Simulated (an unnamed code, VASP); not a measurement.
# ZnO: VASP beside the unnamed code

File INCAR:

```
PREC = Accurate
ENCUT = 520
EDIFF = 1E-7
ISMEAR = 0
SIGMA = 0.05
LREAL = False
LASPH = True
NELM = 80
ALGO = Normal
ISIF = 2
LWAVE = False
LCHARG = True
GGA = PE
IVDW = 12
LELF = True
LVHAR = True
NBANDS = 26
```

Contents of KPOINTS:

```
Automatic mesh
0
Gamma
  12 12 6
```

Contents of POSCAR:

```
ZnO
1.0
    3.2135840783      0.0000000000      0.0000000000
   -1.6067920391      2.7830454491      0.0000000000
    0.0000000000      0.0000000000      6.3728000574
Zn O
2 2
Direct
    0.0000000000      0.0000000000      0.7500000000
    0.0000000000      0.0000000000      0.2500000000
    0.3333333333      0.6666666667      0.2500000000
    0.6666666667      0.3333333333      0.7500000000
```

Input for the unnamed code:

```yaml
crystal:
  lattice:
    - [3.2135840783, 0.0, 0.0]
    - [-1.6067920391, 2.7830454491, 0.0]
    - [0.0, 0.0, 6.3728000574]
  atoms:
    - { symbol: Zn, position: [0.0, 0.0, 0.75] }
    - { symbol: Zn, position: [0.0, 0.0, 0.25] }
    - { symbol: O, position: [0.3333333333, 0.6666666667, 0.25] }
    - { symbol: O, position: [0.6666666667, 0.3333333333, 0.75] }
basis:
  ecutwfc: 420
kpoints:
  mp_grid: { grid: [12, 12, 6] }
hamiltonian:
  xc: pbe
  dispersion: d3bj
scf:
  occupations: { method: gaussian, width: 0.05 }
output:
  forces: true
  stress: true
  eigenvalues: true
```

Alike in both runs: task single point; functional PBE; dispersion D3(BJ); k mesh 12 × 12 × 6; occupations gaussian, width 0.05 eV; no spin polarisation.

|  | VASP | unnamed code |
| --- | --- | --- |
| version | VASP 6.6.1 | unnamed code |
| potentials or method | VASP PAW PBE potentials, release 64 (Zn, O) | scalar-relativistic, plane waves, PAW |
| plane-wave cutoff (eV) | 520 | 420 |
| valence electrons in the cell | 36 | 36 |

```tsv
	VASP	unnamed code	unnamed code less VASP
gap on the k mesh at the Fermi level (eV)	0.76	0.75	-0.006
least direct gap on the mesh (eV)	0.76	0.75	-0.006
pressure (GPa)	6.3	5.2	-1.07
traceless stress, the component that is largest in VASP (GPa)	-7.06	-5.91	+1.159
```

Run times:

|  | VASP | unnamed code |
| --- | --- | --- |
| wall time | not given | 1.8 s |
| run on | 1 core | 1 thread |
| processor | Intel Xeon 8259CL | AMD EPYC 9R45 (Zen 5) |
| launch command | `mpirun -np 1 vasp_std > vasp.out` | `dft run input.yaml --threads 1 --pin off --max-ram 2560MiB --backend cpu --events-out ev --progress --plain --runs-dir out` |

Each run was timed once on a shared host, so it is rough. A time includes anything else that the run computed. The unnamed code was a development build.
